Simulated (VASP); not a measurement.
# PaS (P6_3/mmc) in VASP: single point with PBEsol

Aim: the single point of PaS with PBEsol.

Everything below comes from runs of VASP 6.6.1. Logs are shortened: lines on timing, memory, paths and dates and some standing lists are left out, and cuts for length are marked.

## (1) The cell of the first run

It takes space group P6_3/mmc (No. 194, hexagonal). The conventional cell has a = 3.616 Å, b = 3.616 Å, c = 7.101 Å, α = 90.00°, β = 90.00°, γ = 120.00°. Within 3.7 Å of Pa (site symmetry -6m2) lie 6 S at 2.74 Å and 6 Pa at 3.62 Å. S (site symmetry -3m) has 6 Pa at 2.74 Å and 8 S at 3.55 to 3.62 Å within 3.7 Å.

## (2) Single point, PBEsol, collinear spin

POSCAR reads:

```
PaS
1.0
    3.6157672404      0.0000000000      0.0000000000
   -1.8078836202      3.1313462844      0.0000000000
    0.0000000000      0.0000000000      7.1010793342
Pa S
2 2
Direct
    0.3333333333      0.6666666667      0.2500000000
    0.6666666667      0.3333333333      0.7500000000
    0.0000000000      0.0000000000      0.0000000000
    0.0000000000      0.0000000000      0.5000000000
```

INCAR.step1 reads:

```
PREC = Accurate ; ENCUT = 520
EDIFF = 1E-7 ; ISMEAR = 0
SIGMA = 0.05 ; LREAL = F
LASPH = T ; NELM = 150
ALGO = Normal ; ISIF = 2
LWAVE = F ; LCHARG = T
ISPIN = 2 ; MAGMOM = 0.05 0.05 0 0
LMAXMIX = 6 ; GGA = PS
NBANDS = 31
```

KPOINTS.step1 reads:

```
regular mesh
0
Gamma
  10 10 6
```

INCAR.step2 reads:

```
PREC = Accurate ; ENCUT = 520
EDIFF = 1E-7 ; ISMEAR = -5
SIGMA = 0.05 ; LREAL = F
LASPH = T ; NELM = 150
ALGO = Normal ; ISIF = 2
LWAVE = F ; LCHARG = F
ISPIN = 2 ; MAGMOM = 0.05 0.05 0 0
LORBIT = 11 ; LMAXMIX = 6
GGA = PS ; NBANDS = 31
NEDOS = 2001 ; ICHARG = 11
```

KPOINTS.step2 reads:

```
regular mesh
0
Gamma
  15 15 9
```

Potentials or basis: VASP PAW PBE potentials, release 64 (Pa, S).

The run is started by

```
> cat potpaw_PBE.64/Pa/POTCAR potpaw_PBE.64/S/POTCAR > POTCAR
> cp INCAR.step1 INCAR
> cp KPOINTS.step1 KPOINTS
> mpirun -np 1 vasp_std > vasp.out
> cp INCAR.step2 INCAR
> cp KPOINTS.step2 KPOINTS
> mpirun -np 1 vasp_std > vasp.out
```

OUTCAR:

```text
PREC = Accurate
   ENCUT = 520
   EDIFF = 1E-7
   ISMEAR = -5
   LREAL = F
   LASPH = T
   NELM = 150
   ISIF = 2
   ISPIN = 2
   LORBIT = 11
   GGA = PS
   ICHARG = 11

 ion  position               nearest neighbor table
   1  0.333  0.667  0.250-   3 2.74   4 2.74   3 2.74   4 2.74   3 2.74   4 2.74
   2  0.667  0.333  0.750-   3 2.74   4 2.74   3 2.74   4 2.74   3 2.74   4 2.74
   3  0.000  0.000  0.000-   1 2.74   2 2.74   2 2.74   1 2.74   2 2.74   1 2.74
   4  0.000  0.000  0.500-   1 2.74   2 2.74   2 2.74   1 2.74   2 2.74   1 2.74

  LATTYP: Found a hexagonal cell.
 ALAT       =     3.6157672404
 C/A-ratio  =     1.9639204800

  Lattice vectors:

 A1 = (   3.6157672404,   0.0000000000,   0.0000000000)
 A2 = (  -1.8078836202,   3.1313462844,   0.0000000000)
 A3 = (   0.0000000000,   0.0000000000,   7.1010793342)

Analysis of symmetry for initial positions (statically):
=====================================================================
 Subroutine PRICEL returns:
 Original cell was already a primitive cell.

 Routine SETGRP: Setting up the symmetry group for a
 hexagonal supercell.

 Subroutine GETGRP returns: Found 24 space group operations
 (whereof 12 operations were pure point group operations)
 out of a pool of 24 trial point group operations.

The static configuration has the point symmetry D_3d.
 The point group associated with its full space group is D_6h.

Analysis of symmetry for dynamics (positions and initial velocities):
=====================================================================
 Subroutine PRICEL returns:
 Original cell was already a primitive cell.

 Routine SETGRP: Setting up the symmetry group for a
 hexagonal supercell.

 Subroutine GETGRP returns: Found 24 space group operations
 (whereof 12 operations were pure point group operations)
 out of a pool of 24 trial point group operations.

The dynamic configuration has the point symmetry D_3d.
 The point group associated with its full space group is D_6h.

Analysis of structural, dynamic, and magnetic symmetry:
=====================================================================
 Subroutine PRICEL returns:
 Original cell was already a primitive cell.

 Routine SETGRP: Setting up the symmetry group for a
 hexagonal supercell.

 Subroutine GETGRP returns: Found 24 space group operations
 (whereof 12 operations were pure point group operations)
 out of a pool of 24 trial point group operations.

The overall configuration has the point symmetry D_3d.
 The point group associated with its full space group is D_6h.

 Subroutine INISYM returns: Found 24 space group operations
 (whereof 12 operations are pure point group operations),
 and found     1 'primitive' translations

----------------------------------------------------------------------------------------

                                     Primitive cell

  volume of cell :      80.4000

  direct lattice vectors                    reciprocal lattice vectors
     3.615767240  0.000000000  0.000000000     0.276566475  0.159675729  0.000000000
    -1.807883620  3.131346284  0.000000000     0.000000000  0.319351458  0.000000000
     0.000000000  0.000000000  7.101079334     0.000000000  0.000000000  0.140823663

  length of vectors
     3.615767240  3.615767240  7.101079334     0.319351458  0.319351458  0.140823663

  position of ions in fractional coordinates (direct lattice)
     0.333333333  0.666666667  0.250000000
     0.666666667  0.333333333  0.750000000
     0.000000000  0.000000000  0.000000000
     0.000000000  0.000000000  0.500000000

  ion indices of the primitive-cell ions
   primitive index   ion index
                 1           1
                 2           2
                 3           3
                 4           4

----------------------------------------------------------------------------------------

 KPOINTS: regular mesh

Automatic generation of k-mesh.
 Grid dimensions read from file:
 generate k-points for:   15   15    9

 Generating k-lattice:

  Cartesian coordinates                     Fractional coordinates (reciprocal lattice)
     0.018437765  0.010645049  0.000000000     0.066666667  0.000000000  0.000000000
     0.000000000  0.021290097  0.000000000     0.000000000  0.066666667  0.000000000
     0.000000000  0.000000000  0.015647074     0.000000000  0.000000000  0.111111111

  Length of vectors
     0.021290097  0.021290097  0.015647074

  Shift w.r.t. Gamma in fractional coordinates (k-lattice)
     0.000000000  0.000000000  0.000000000

 TETIRR: Found   1950 inequivalent tetrahedra from    12150

 Subroutine IBZKPT returns following result:
 ===========================================

 Found    135 irreducible k-points:

 Following reciprocal coordinates:
            Coordinates               Weight
  0.000000  0.000000  0.000000      1.000000
  0.066667  0.000000  0.000000      6.000000
  0.133333  0.000000  0.000000      6.000000
  0.200000 -0.000000  0.000000      6.000000
  0.266667  0.000000  0.000000      6.000000
  0.333333 -0.000000  0.000000      6.000000
[... 16 lines left out ...]
  0.333333  0.200000  0.000000     12.000000
  0.400000  0.200000  0.000000      6.000000
 [... further k-points ...]
   k-points           NKPTS =    135   k-points in BZ     NKDIM =    135   number of bands    NBANDS=     31
   number of dos      NEDOS =   2001   number of ions     NIONS =      4
   total plane-waves  NPLWV =  42336
   dimension x,y,z NGX =    28 NGY =   28 NGZ =   54
   dimension x,y,z NGXF=    56 NGYF=   56 NGZF=  108
   ions per type =               2   2
   NGX,Y,Z   is equivalent  to a cutoff of  12.87, 12.87, 12.64 a.u.
   NGXF,Y,Z  is equivalent  to a cutoff of  25.75, 25.75, 25.28 a.u.
 SYSTEM =  unknown system
   PREC   = accura    normal or accurate (medium, high low for compatibility)
   ISTART =      0    job   : 0-new  1-cont  2-samecut
   ICHARG =     11    charge: 1-file 2-atom 10-const
   ISPIN  =      2    spin polarized calculation?
   LNONCOLLINEAR =      F non collinear calculations
   LSORBIT =      F    spin-orbit coupling
   LASPH  =      T    aspherical Exc in radial PAW
   ENCUT  =  520.0 eV  38.22 Ry    6.18 a.u.   6.72  6.72 13.20*2*pi/ulx,y,z
   NELM   =    150;   NELMIN=  2; NELMDL=  0     # of ELM steps
   EDIFF  = 0.1E-06   stopping-criterion for ELM
   LREAL  =      F    real-space projection
   EDIFFG = 0.1E-05   stopping-criterion for IOM
   NSW    =      0    number of steps for IOM
   IBRION =     -1    ionic relax: 0-MD 1-quasi-New 2-CG
   NFREE  =      0    steps in history (QN), initial steepest desc. (CG)
   ISIF   =      2    stress and relaxation
   ISYM   =      2    0-nonsym 1-usesym 2-fastsym
   POTIM  = 0.5000    time-step for ionic-motion
   TEBEG  =    0.0;   TEEND  =   0.0 temperature during run
   PSTRESS=    0.0 pullay stress
   NELECT =      38.0000    total number of electrons
   NUPDOWN=      -1.0000    fix difference up-down
   EMIN   =  10.00;   EMAX   =-10.00  energy-range for DOS
   EFERMI =   0.00;   METHOD = LEGACY
   ISMEAR =    -5;   SIGMA  =   0.05  broadening in eV -4-tet -1-fermi 0-gaus
   EFERMI_NEDOS =   21; number of points for ismear=-14 and -15
   IALGO  =     38    algorithm
   IMIX   =      4    mixing-type and parameters
     AMIX     =   0.40;   BMIX     =  1.00
     AMIX_MAG =   1.60;   BMIX_MAG =  1.00
  volume/ion in A,a.u.               =      20.10       135.64
  Fermi-wavevector in a.u.,A,eV,Ry     =   1.275217  2.409810 22.125496  1.626178
  Thomas-Fermi vector in A             =   2.407941
   LORBIT       =     11    0 simple, 1 ext, 2 COOP (PROOUT), +10 PAW based schemes
   GGA     = PS    functional components
   LHFCALC =     F    Hartree Fock is set to
   AEXX    =    0.0000 exact exchange contribution
   IVDW    =     0    specifies the selected vdW correction
   LEPSILON=     F    determine dielectric tensor
   LRPA    =     F    only Hartree local field effects (RPA)
 spin polarized calculation
 Fermi weights with tetrahedron method with Bloechl corrections
  energy-cutoff  :      520.00
  volume of cell :       80.40
 maximum number of plane-waves:      2187
 NGX is ok and might be reduce to    28

 number of electron      38.0000000 magnetization       0.0014922

 Free energy of the ion-electron system (eV)
  ---------------------------------------------------
  ext. energy  EPLUGINS =         0.00000000
  ---------------------------------------------------
  free energy    TOTEN  =       -35.54631565 eV

  energy without entropy =      -35.54631565  energy(sigma->0) =      -35.54631565

 E-fermi :  11.8822     XC(G=0): -11.8427

 val. band max:       11.9071292285   @ k =   0.4000   0.2000   0.1111
 cond. band min:      11.7764845591   @ k =   0.3333   0.3333   0.3333
 fundamental gap:     -0.1306446694
 Fermi energy:        11.8822138585

 spin component 1

 k-point     1 :       0.0000    0.0000    0.0000
  band No.  band energies     occupation
      1     -30.4714      1.00000
      2     -30.4333      1.00000
      3      -8.6706      1.00000
      4      -7.0404      1.00000
      5      -6.3618      1.00000
      6      -6.3618      1.00000
[... 23 lines left out ...]
     30      13.1895      0.00000
     31      13.5181      0.00000

 k-point     2 :       0.0667    0.0000    0.0000
  band No.  band energies     occupation
      1     -30.4663      1.00000
      2     -30.4290      1.00000
      3      -8.6328      1.00000
      4      -7.0326      1.00000
      5      -6.4934      1.00000
      6      -6.4368      1.00000
[... 23 lines left out ...]
     30      13.2196      0.00000
     31      13.5500      0.00000

 k-point     3 :       0.1333    0.0000    0.0000
  band No.  band energies     occupation
      1     -30.4520      1.00000
      2     -30.4170      1.00000
      3      -8.5219      1.00000
      4      -7.0118      1.00000
      5      -6.8625      1.00000
      6      -6.6684      1.00000
[... 703 lines left out ...]
     30      13.5138      0.00000
     31      13.8804      0.00000

 k-point    24 :       0.4000    0.2000    0.0000
  band No.  band energies     occupation
      1     -30.3379      1.00000
      2     -30.3311      1.00000
      3      -8.3743      1.00000
      4      -7.7904      1.00000
      5      -7.2494      1.00000
      6      -7.2300      1.00000
[... 23 lines left out ...]
     30      13.5040      0.00000
     31      13.9270      0.00000

 [... further k-points ...]

 spin component 2

 k-point     1 :       0.0000    0.0000    0.0000
  band No.  band energies     occupation
      1     -30.4711      1.00000
      2     -30.4330      1.00000
      3      -8.6704      1.00000
      4      -7.0402      1.00000
      5      -6.3616      1.00000
      6      -6.3616      1.00000
[... 23 lines left out ...]
     30      13.1898      0.00000
     31      13.5134      0.00000

 k-point     2 :       0.0667    0.0000    0.0000
  band No.  band energies     occupation
      1     -30.4661      1.00000
      2     -30.4288      1.00000
      3      -8.6326      1.00000
      4      -7.0324      1.00000
      5      -6.4932      1.00000
      6      -6.4366      1.00000
[... 23 lines left out ...]
     30      13.2199      0.00000
     31      13.5571      0.00000

 k-point     3 :       0.1333    0.0000    0.0000
  band No.  band energies     occupation
      1     -30.4517      1.00000
      2     -30.4167      1.00000
      3      -8.5217      1.00000
      4      -7.0115      1.00000
      5      -6.8622      1.00000
      6      -6.6682      1.00000
[... 703 lines left out ...]
     30      13.5140      0.00000
     31      13.8807      0.00000

 k-point    24 :       0.4000    0.2000    0.0000
  band No.  band energies     occupation
      1     -30.3376      1.00000
      2     -30.3308      1.00000
      3      -8.3741      1.00000
      4      -7.7901      1.00000
      5      -7.2492      1.00000
      6      -7.2297      1.00000
[... 23 lines left out ...]
     30      13.5043      0.00000
     31      13.9273      0.00000

 [... further k-points ...]

------------------------ aborting loop because EDIFF is reached ----------------------------------------

  FORCE on cell =-STRESS in cart. coord.  units (eV):
  Direction    XX          YY          ZZ          XY          YZ          ZX
  --------------------------------------------------------------------------------------
  -------------------------------------------------------------------------------------
  Total        0.2421268      0.2421268     -0.0451191      0.0000000      0.0000000     -0.0000000
  in kB        4.8250027      4.8250027     -0.8991150      0.0000000      0.0000000     -0.0000000
  external PRESSURE =       2.9169635 kB  Pullay stress =       0.0000000 kB

 VOLUME and BASIS-vectors are now :
 -----------------------------------------------------------------------------
  energy-cutoff  :      520.00
  volume of cell :       80.40
      direct lattice vectors                 reciprocal lattice vectors
     3.615767240  0.000000000  0.000000000     0.276566475  0.159675729  0.000000000
    -1.807883620  3.131346284  0.000000000     0.000000000  0.319351458  0.000000000
     0.000000000  0.000000000  7.101079334     0.000000000  0.000000000  0.140823663

 POSITION                                       TOTAL-FORCE (eV/Angst)
 -----------------------------------------------------------------------------------
     -0.00000      2.08756      1.77527        -0.000000      0.000000      0.000000
      1.80788      1.04378      5.32581         0.000000      0.000000      0.000000
      0.00000      0.00000      0.00000         0.000000      0.000000      0.000000
      0.00000      0.00000      3.55054         0.000000      0.000000      0.000000
 -----------------------------------------------------------------------------------
    total drift:                               -0.000000      0.000000     -0.000000

  FREE ENERGIE OF THE ION-ELECTRON SYSTEM (eV)
  ---------------------------------------------------
  free  energy   TOTEN  =       -35.5463156539 eV

  energy  without entropy=      -35.5463156539  energy(sigma->0) =      -35.54631565

 total charge

# of ion       s       p       d       f       tot
--------------------------------------------------
    1        2.145   5.915   1.296   1.466  10.822
    2        2.145   5.915   1.296   1.466  10.822
    3        1.320   2.429   0.000   0.000   3.749
    4        1.320   2.429   0.000   0.000   3.749
--------------------------------------------------
tot          6.930  16.688   2.591   2.933  29.142

 magnetization (x)

# of ion       s       p       d       f       tot
--------------------------------------------------
    1        0.000   0.000   0.000   0.000   0.000
    2        0.000   0.000   0.000   0.000   0.000
    3       -0.000  -0.000   0.000   0.000  -0.000
    4       -0.000  -0.000   0.000   0.000  -0.000
--------------------------------------------------
tot          0.000  -0.000   0.000   0.001   0.001
```

Wall time 6.4 min (1 thread of Intel Xeon 6975P-C (Granite Rapids), shared host); peak memory 0.59 GiB.

Results:

```yaml
Net_moment: 0.00 μB per cell
Valence_electrons_inside_the_program's_atomic_spheres: Pa 10.82; S 3.75
```

Caveat: the PAW data sets were made with another functional, which shifts forces and pressure a little; spin-orbit coupling is left out, which moves the levels of the heavy elements.
